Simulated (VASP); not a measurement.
# GaSb (I-4m2) in VASP: notebook

Runs on GaSb. Level: PBE. Tasks: single point.

Everything below comes from runs of VASP 6.6.1. Logs are shortened: lines on timing, memory, paths and dates and some standing lists are left out, and cuts for length are marked.

### Step 1. The cell of the first run

The structure is tetragonal, space group I-4m2 (No. 119). Conventional cell: a = 5.145 Å, b = 5.145 Å, c = 3.162 Å, α = 90.00°, β = 90.00°, γ = 90.00°. Ga (site symmetry -4m2) has 8 Sb at 2.69 to 3.50 Å and 2 Ga at 3.16 Å within 3.5 Å. Within 3.5 Å of Sb (site symmetry -4m2) lie 8 Ga at 2.69 to 3.50 Å and 2 Sb at 3.16 Å.

### Step 2. Single point, PBE

Input file INCAR:

```
SYSTEM = GaSb
PREC = Accurate
ENCUT = 520
EDIFF = 1E-7
ISMEAR = 0
SIGMA = 0.15
LREAL = .FALSE.
LASPH = .TRUE.
NELM = 80
ALGO = Normal
ISIF = 2
LWAVE = .FALSE.
LCHARG = .FALSE.
GGA = PE
NBANDS = 16
```

Input file KPOINTS:

```
regular mesh
0
G
  16 16 16
  0 0 0
```

Input file POSCAR:

```
GaSb
1.0
   -2.5723000000      2.5723000000      1.5811567257
    2.5723000000     -2.5723000000      1.5811567257
    2.5723000000      2.5723000000     -1.5811567257
Ga Sb
1 1
Direct
    0.2500000000      0.7500000000      0.5000000000
    0.0000000000      0.0000000000      0.0000000000
```

Potentials or basis: VASP PAW PBE potentials, release 64 (Ga_d, Sb).

The run is started by

```console
cat potpaw_PBE.64/Ga_d/POTCAR potpaw_PBE.64/Sb/POTCAR > POTCAR
mpirun -np 1 vasp_std > vasp.out
```

OUTCAR:

```text
SYSTEM = GaSb
   PREC = Accurate
   ENCUT = 520
   EDIFF = 1E-7
   ISMEAR = 0
   LREAL = .FALSE.
   LASPH = .TRUE.
   NELM = 80
   ISIF = 2
   GGA = PE

 ion  position               nearest neighbor table
   1  0.250  0.750  0.500-   2 2.69   2 2.69   2 2.69   2 2.69
   2  0.000  0.000  0.000-   1 2.69   1 2.69   1 2.69   1 2.69

  LATTYP: Found a body centered tetragonal cell.
 ALAT       =     5.1446000000
 C/A-ratio  =     0.6146859720

  Lattice vectors:

 A1 = (  -2.5723000000,   2.5723000000,   1.5811567257)
 A2 = (   2.5723000000,  -2.5723000000,   1.5811567257)
 A3 = (   2.5723000000,   2.5723000000,  -1.5811567257)

Analysis of symmetry for initial positions (statically):
=====================================================================
 Subroutine PRICEL returns:
 Original cell was already a primitive cell.

 Routine SETGRP: Setting up the symmetry group for a
 body centered tetragonal supercell.

 Subroutine GETGRP returns: Found  8 space group operations
 (whereof  8 operations were pure point group operations)
 out of a pool of 16 trial point group operations.

The static configuration has the point symmetry D_2d.

Analysis of symmetry for dynamics (positions and initial velocities):
=====================================================================
 Subroutine PRICEL returns:
 Original cell was already a primitive cell.

 Routine SETGRP: Setting up the symmetry group for a
 body centered tetragonal supercell.

 Subroutine GETGRP returns: Found  8 space group operations
 (whereof  8 operations were pure point group operations)
 out of a pool of 16 trial point group operations.

The dynamic configuration has the point symmetry D_2d.

 Subroutine INISYM returns: Found  8 space group operations
 (whereof  8 operations are pure point group operations),
 and found     1 'primitive' translations

----------------------------------------------------------------------------------------

                                     Primitive cell

  volume of cell :      41.8483

  direct lattice vectors                    reciprocal lattice vectors
    -2.572300000  2.572300000  1.581156726     0.000000000  0.194378572  0.316224187
     2.572300000 -2.572300000  1.581156726     0.194378572  0.000000000  0.316224187
     2.572300000  2.572300000 -1.581156726     0.194378572  0.194378572  0.000000000

  length of vectors
     3.966549025  3.966549025  3.966549025     0.371188315  0.371188315  0.274892812
[... 75 lines left out ...]
   ISPIN  =      1    spin polarized calculation?
   LNONCOLLINEAR =      F non collinear calculations
   LSORBIT =      F    spin-orbit coupling
   LASPH  =      T    aspherical Exc in radial PAW
   ENCUT  =  520.0 eV  38.22 Ry    6.18 a.u.   7.38  7.38  7.38*2*pi/ulx,y,z
   NELM   =     80;   NELMIN=  2; NELMDL= -5     # of ELM steps
   EDIFF  = 0.1E-06   stopping-criterion for ELM
   LREAL  =      F    real-space projection
   EDIFFG = 0.1E-05   stopping-criterion for IOM
   NSW    =      0    number of steps for IOM
   IBRION =     -1    ionic relax: 0-MD 1-quasi-New 2-CG
   NFREE  =      0    steps in history (QN), initial steepest desc. (CG)
   ISIF   =      2    stress and relaxation
   ISYM   =      2    0-nonsym 1-usesym 2-fastsym
   POTIM  = 0.5000    time-step for ionic-motion
   TEBEG  =    0.0;   TEEND  =   0.0 temperature during run
   PSTRESS=    0.0 pullay stress
   NELECT =      18.0000    total number of electrons
   NUPDOWN=      -1.0000    fix difference up-down
   EMIN   =  10.00;   EMAX   =-10.00  energy-range for DOS
   EFERMI =   0.00;   METHOD = LEGACY
   ISMEAR =     0;   SIGMA  =   0.15  broadening in eV -4-tet -1-fermi 0-gaus
   EFERMI_NEDOS =   21; number of points for ismear=-14 and -15
   IALGO  =     38    algorithm
   IMIX   =      4    mixing-type and parameters
     AMIX     =   0.40;   BMIX     =  1.00
     AMIX_MAG =   1.60;   BMIX_MAG =  1.00
  volume/ion in A,a.u.               =      20.92       141.20
  Fermi-wavevector in a.u.,A,eV,Ry     =   1.235776  2.335277 20.778019  1.527141
  Thomas-Fermi vector in A             =   2.370411
   LORBIT       =      0    0 simple, 1 ext, 2 COOP (PROOUT), +10 PAW based schemes
   GGA     = PE    functional components
   LHFCALC =     F    Hartree Fock is set to
   AEXX    =    0.0000 exact exchange contribution
   IVDW    =     0    specifies the selected vdW correction
   LEPSILON=     F    determine dielectric tensor
   LRPA    =     F    only Hartree local field effects (RPA)
 non-spin polarized calculation
 Gauss-broadening in eV      SIGMA  =   0.15
  energy-cutoff  :      520.00
  volume of cell :       41.85
 maximum number of plane-waves:      1154
 NGX is ok and might be reduce to    30

 number of electron      18.0000002 magnetization

 Free energy of the ion-electron system (eV)
  ---------------------------------------------------
  ext. energy  EPLUGINS =         0.00000000
  ---------------------------------------------------
  free energy    TOTEN  =        -6.74711647 eV

  energy without entropy =       -6.73803353  energy(sigma->0) =       -6.74257500

 E-fermi :   8.3134     XC(G=0): -10.8929

 val. band max:        8.3125311588   @ k =   0.1250   0.1250   0.0000
 cond. band min:       8.3187483478   @ k =   0.5000   0.1250   0.0000
 fundamental gap:      0.0062171890
 Fermi energy:         8.3133630918

 k-point     1 :       0.0000    0.0000    0.0000
  band No.  band energies     occupation
      1      -6.8925      2.00000
      2      -6.8145      2.00000
      3      -6.8072      2.00000
      4      -6.7712      2.00000
      5      -6.7712      2.00000
      6      -4.7894      2.00000
[... 433 lines left out ...]
      3      -6.8065      2.00000
      4      -6.7714      2.00000
      5      -6.7703      2.00000
      6      -4.7477      2.00000
[... 8 lines left out ...]
     15      18.0178      0.00000
     16      18.9964      0.00000

 [... further k-points ...]
[... 5 lines left out ...]
  --------------------------------------------------------------------------------------
  -------------------------------------------------------------------------------------
  Total        3.7076366      3.7076366      1.6861498      0.0000000     -0.0000000      0.0000000
  in kB      141.9481051    141.9481051     64.5548076      0.0000000     -0.0000000      0.0000000
  external PRESSURE =     116.1503393 kB  Pullay stress =       0.0000000 kB

 VOLUME and BASIS-vectors are now :
 -----------------------------------------------------------------------------
  energy-cutoff  :      520.00
  volume of cell :       41.85
      direct lattice vectors                 reciprocal lattice vectors
    -2.572300000  2.572300000  1.581156726     0.000000000  0.194378572  0.316224187
     2.572300000 -2.572300000  1.581156726     0.194378572  0.000000000  0.316224187
     2.572300000  2.572300000 -1.581156726     0.194378572  0.194378572  0.000000000

 POSITION                                       TOTAL-FORCE (eV/Angst)
 -----------------------------------------------------------------------------------
      2.57230      0.00000      0.79058        -0.000000      0.000000     -0.000000
      0.00000      0.00000      0.00000         0.000000     -0.000000      0.000000
 -----------------------------------------------------------------------------------
    total drift:                                0.000001     -0.000001      0.000000

  FREE ENERGIE OF THE ION-ELECTRON SYSTEM (eV)
  ---------------------------------------------------
  free  energy   TOTEN  =        -6.7471164698 eV

  energy  without entropy=       -6.7380335302  energy(sigma->0) =       -6.74257500
```

OSZICAR:

```text
N       E                     dE             d eps       ncg     rms          rms(c)
DAV:   1     0.853736985382E+02    0.85374E+02   -0.82804E+03 11216   0.156E+03
DAV:   2    -0.658775863760E+00   -0.86032E+02   -0.82947E+02 13288   0.327E+02
DAV:   3    -0.667383121563E+01   -0.60151E+01   -0.59928E+01 13496   0.637E+01
DAV:   4    -0.677367690789E+01   -0.99846E-01   -0.99827E-01 13944   0.908E+00
DAV:   5    -0.677592346841E+01   -0.22466E-02   -0.22465E-02 14120   0.123E+00    0.310E+00
DAV:   6    -0.675326832398E+01    0.22655E-01   -0.39599E-02 14736   0.384E+00    0.179E+00
DAV:   7    -0.674725883283E+01    0.60095E-02   -0.14482E-02 15280   0.149E+00    0.275E-01
DAV:   8    -0.674711546326E+01    0.14337E-03   -0.21140E-03 14856   0.621E-01    0.382E-02
DAV:   9    -0.674711669029E+01   -0.12270E-05   -0.11751E-04 14152   0.847E-02    0.208E-02
DAV:  10    -0.674711658519E+01    0.10510E-06   -0.82950E-06 14320   0.193E-02    0.491E-03
DAV:  11    -0.674711680906E+01   -0.22387E-06   -0.10887E-06 13824   0.801E-03    0.229E-03
DAV:  12    -0.674711647789E+01    0.33117E-06   -0.69345E-08  9896   0.419E-03    0.545E-04
DAV:  13    -0.674711646977E+01    0.81213E-08   -0.99329E-09  8104   0.102E-03
   1 F= -.67471165E+01 E0= -.67425750E+01  d E =-.908294E-02
```

Run time: 1.9 min. Hardware: 1 thread of AMD EPYC 9R45 (Zen 5), shared host; peak memory 0.34 GiB.

What came out:

```yaml
Free_energy: -6.7471 eV
Pressure: 11.6 GPa
Band_gap_on_the_k_mesh: zero (bands 9 and 10 overlap by 5.90 eV)
```

Caveat: the stress differs along the axes, from 6 to 14 GPa; spin-orbit coupling is left out, which moves the levels of the heavy elements.

### Step 3. Single point, PBE

This run uses another cell than the first one, of 22.93 Å³/atom.

Input file INCAR:

```
ALGO     = Normal         # electronic algorithm
EDIFF    = 1E-7           # SCF threshold, eV
ENCUT    = 520            # plane-wave cutoff, eV
GGA      = PE             # functional
ISIF     = 2              # what is computed and relaxed
ISMEAR   = 0              # smearing method
LASPH    = True           # aspherical terms in the spheres
LCHARG   = False          # write CHGCAR
LREAL    = False          # projectors in reciprocal space
LWAVE    = False          # write WAVECAR
NBANDS   = 16             # bands
NELM     = 60             # most SCF steps
PREC     = Accurate       # precision mode
SIGMA    = 0.15           # smearing width, eV
```

Input file KPOINTS:

```
k-points
0
Gamma
  16 16 16
```

Input file POSCAR:

```
GaSb
1.0
   -2.6276500000      2.6276500000      1.6602000000
    2.6276500000     -2.6276500000      1.6602000000
    2.6276500000      2.6276500000     -1.6602000000
Ga Sb
1 1
Direct
    0.2500000000      0.7500000000      0.5000000000
    0.0000000000      0.0000000000      0.0000000000
```

Potentials or basis: VASP PAW PBE potentials, release 64 (Ga_d, Sb).

The run is started by

```console
cat potpaw_PBE.64/Ga_d/POTCAR potpaw_PBE.64/Sb/POTCAR > POTCAR
mpirun -np 1 vasp_std > vasp.out
```

Wall time 1.7 min (1 thread of Intel Xeon 6975P-C (Granite Rapids), shared host); peak memory 0.38 GiB.

The run converged. Its results:

- Free energy: -6.9056 eV
- Pressure: 4.3 GPa
- Band gap on the k mesh: zero (bands 9 and 10 overlap by 5.28 eV)

Stress tensor (GPa, compression positive):
```
6.26 0.00 0.00
0.00 6.26 0.00
0.00 0.00 0.49
```

Levels at points of the mesh, in eV from the Fermi level:
```csv
k point,band 6,band 7,band 8,band 9,band 10,band 11,band 12,band 13
"(0.00, 0.00, 0.00)",-12.35,-1.91,-1.66,-1.66,3.68,4.11,6.52,7.46
"(0.50, 0.00, 0.00)",-8.91,-6.14,-2.26,-1.96,-1.09,2.24,3.63,5.62
"(0.50, 0.50, 0.00)",-10.54,-8.32,0.35,1.68,3.03,3.11,4.04,5.53
"(0.50, 0.50, 0.50)",-9.03,-5.80,-5.21,-5.21,2.10,3.49,11.44,11.44
```

Caveat: the stress differs along the axes, from 0 to 6 GPa; spin-orbit coupling is left out, which moves the levels of the heavy elements.

(Part 1 of 2 ends here.)

The gap in the log of VASP goes by the Fermi energy; the results here count the filled bands.